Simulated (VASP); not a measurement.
Input of a VASP 6.6.1 run:

File INCAR:

```
PREC     = Accurate       # precision mode
ENCUT    = 520            # plane-wave cutoff, eV
EDIFF    = 1E-7           # SCF threshold, eV
ISMEAR   = -1             # smearing method
SIGMA    = 0.05           # smearing width, eV
LREAL    = False          # projectors in reciprocal space
LASPH    = True           # aspherical terms in the spheres
NELM     = 80             # most SCF steps
ALGO     = Normal         # electronic algorithm
ISIF     = 2              # what is computed and relaxed
LWAVE    = False          # write WAVECAR
LCHARG   = True           # write CHGCAR
GGA      = CA             # functional
LELF     = True           # ELF
LVHAR    = True         
NBANDS   = 35             # bands
```

File KPOINTS:

```
Automatic mesh
0
Gamma
  4 8 1
```

POSCAR

```
Te2Mo
1.0
    6.4037401044      0.0000000000      0.0000000000
    0.0000000000      3.5034527586      0.0000000000
   -0.0863090623      0.0000000000     36.4154728842
Te Mo
4 2
Direct
    0.4292511000      0.7500000000      0.5407035800
    0.5707489000      0.2500000000      0.4592964200
    0.9208478700      0.2500000000      0.5565273200
    0.0791521300      0.7500000000      0.4434726800
    0.1813475600      0.2500000000      0.4974653700
    0.8186524400      0.7500000000      0.5025346300
```

Potentials or basis: VASP PAW LDA potentials, release 64 (Te, Mo_sv).

The run is started by

```sh
$ cat potpaw_LDA.64/Te/POTCAR potpaw_LDA.64/Mo_sv/POTCAR > POTCAR
$ mpirun -np 1 vasp_std > vasp.out
```

Q: Estimate the largest force.

A: 0.730 eV/Å.

Q: Predict the band gap on the k mesh.

A: Zero (bands 26 and 27 overlap by 0.16 eV).

Forces in eV/Å, atoms in the order of the input:
```
Te  -0.010  0.000 -0.545
Te   0.010  0.000  0.545
Te   0.003  0.000 -0.730
Te  -0.003  0.000  0.730
Mo  -0.107  0.000 -0.032
Mo   0.107  0.000  0.032
```

Caveat: there is no dipole correction, which matters where the two faces differ; spin-orbit coupling is left out, which moves the levels of the heavy elements.

Timing: the LDA single point behind this (6 atoms in its input) took 8.4 min of wall time on one MPI rank of AMD EPYC 9R45 (Zen 5). The host was shared, so the time is rough.
